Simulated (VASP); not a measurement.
A run of VASP 6.6.1:

Contents of INCAR:

```
  PREC = Accurate
  ENCUT = 500
  EDIFF = 1E-6
  ISMEAR = -1
  SIGMA = 0.1
  LREAL = False
  LASPH = True
  NELM = 200
  ALGO = Normal
  ISIF = 2
  LWAVE = False
  LCHARG = True
  ISPIN = 2
  MAGMOM = 1.8 1.8 0 0 0 0 0 0
  LORBIT = 11
  LMAXMIX = 4
  GGA = PS
  LELF = True
  LVHAR = True
  NBANDS = 54
  GGA_COMPAT = False
```

File KPOINTS:

```
Automatic mesh
0
Gamma
  7 4 7
```

File POSCAR:

```
VIr3
1.0
    3.8120000000      0.0000000000      0.0000000000
    0.0000000000      7.6240000000      0.0000000000
    0.0000000000      0.0000000000      3.8120000000
V Ir
2 6
Direct
    0.0000000000      0.0000000000      0.0000000000
    0.0000000000      0.5000000000      0.0000000000
    0.0000000000      0.2500000000      0.5000000000
    0.5000000000      0.0000000000      0.5000000000
    0.5000000000      0.2500000000      0.0000000000
    0.0000000000      0.7500000000      0.5000000000
    0.5000000000      0.5000000000      0.5000000000
    0.5000000000      0.7500000000      0.0000000000
```

Potentials or basis: VASP PAW PBE potentials, release 64 (V_sv, Ir).

Command:

```sh
$ cat potpaw_PBE.64/V_sv/POTCAR potpaw_PBE.64/Ir/POTCAR > POTCAR
$ mpirun -np 1 vasp_std > vasp.out
```

Hardware: 1 thread of Intel Xeon 8259CL (shared host).

Question: How long does it take, and how much memory?

Answer: Run time: 14 min on 1 thread of Intel Xeon 8259CL (shared host), peak memory 0.39 GiB. Counts: scf iterations 19, k points 30.
